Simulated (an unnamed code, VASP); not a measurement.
## One calculation of AlN, two programs

Contents of INCAR:

```
ALGO = Normal
EDIFF = 1E-6
ENCUT = 520
GGA = PE
ISIF = 2
ISMEAR = 0
LASPH = T
LCHARG = F
LREAL = F
LWAVE = F
NBANDS = 36
NELM = 80
PREC = Accurate
SIGMA = 0.05
```

KPOINTS

```
k-points
0
Gamma
  5 7 3
```

File POSCAR:

```
AlN
1.0
    4.4031742006      0.0000000000      0.0000000000
    0.0000000000      2.2015871003     -2.2015871003
    0.0000000000      6.9583146915      6.9583146915
Al N
6 6
Direct
    0.0000000000      0.0000000000      0.2372816291
    0.5000000000      0.5000000000      0.3954799284
    0.0000000000      0.0000000000      0.5536782277
    0.5000000000      0.5000000000      0.7118765270
    0.0000000000      0.0000000000      0.8700748263
    0.5000000000      0.5000000000      0.0790833298
    0.7500000000      0.0000000000      0.3954799284
    0.2500000000      0.5000000000      0.5536782277
    0.7500000000      0.0000000000      0.7118765270
    0.2500000000      0.5000000000      0.8700748263
    0.7500000000      0.0000000000      0.0790833298
    0.2500000000      0.5000000000      0.2372816291
```

Input for the unnamed code:

```yaml
crystal:
  lattice:
    - [4.4031742006, 0.0, 0.0]
    - [0.0, 2.2015871003, -2.2015871003]
    - [0.0, 6.9583146915, 6.9583146915]
  atoms:
    - { symbol: Al, position: [0.0, 0.0, 0.2372816291] }
    - { symbol: Al, position: [0.5, 0.5, 0.3954799284] }
    - { symbol: Al, position: [0.0, 0.0, 0.5536782277] }
    - { symbol: Al, position: [0.5, 0.5, 0.711876527] }
    - { symbol: Al, position: [0.0, 0.0, 0.8700748263] }
    - { symbol: Al, position: [0.5, 0.5, 0.0790833298] }
    - { symbol: "N", position: [0.75, 0.0, 0.3954799284] }
    - { symbol: "N", position: [0.25, 0.5, 0.5536782277] }
    - { symbol: "N", position: [0.75, 0.0, 0.711876527] }
    - { symbol: "N", position: [0.25, 0.5, 0.8700748263] }
    - { symbol: "N", position: [0.75, 0.0, 0.0790833298] }
    - { symbol: "N", position: [0.25, 0.5, 0.2372816291] }
basis:
  ecutwfc: 420
kpoints:
  mp_grid: { grid: [5, 7, 3] }
hamiltonian:
  xc: pbe
scf:
  occupations: { method: gaussian, width: 0.05 }
output:
  forces: true
  stress: true
  eigenvalues: true
```

Alike in both runs: task single point; functional PBE; k mesh 5 × 7 × 3; occupations gaussian, width 0.05 eV; no spin polarisation.

```csv
,VASP,unnamed code
version,VASP 6.6.1,unnamed code
potentials or method,"VASP PAW PBE potentials, release 64 (Al, N)","scalar-relativistic, plane waves, PAW"
plane-wave cutoff (eV),520,420
valence electrons in the cell,48,48
```

```csv
,VASP,unnamed code,unnamed code less VASP
gap on the k mesh at the Fermi level (eV),2.99,3.00,+0.009
least direct gap on the mesh (eV),3.00,3.01,+0.009
pressure (GPa),-5.5,-5.2,+0.25
"traceless stress, the component that is largest in VASP (GPa)",-5.48,-5.45,+0.031
rms of the force components (eV/Å),0.486,0.486,0.0000
```

Atom by atom the forces differ by 0.001 eV/Å (rms over components).

Run times:

|  | unnamed code | VASP |
| --- | --- | --- |
| wall time | 4.5 s | not given |
| run on | 2 threads | 1 core |
| processor | Arm Neoverse V2 | Intel Xeon Platinum 8259CL (Skylake/Cascade Lake) |
| launch command | `dft run input.yaml --threads 2 --pin off --max-ram 5120MiB --backend cpu --events-out ev --progress --plain --runs-dir out` | `mpirun -np 1 vasp_std > vasp.out` |

Each run was timed once on a shared host, so it is rough. A time includes anything else that the run computed. The unnamed code was a development build.
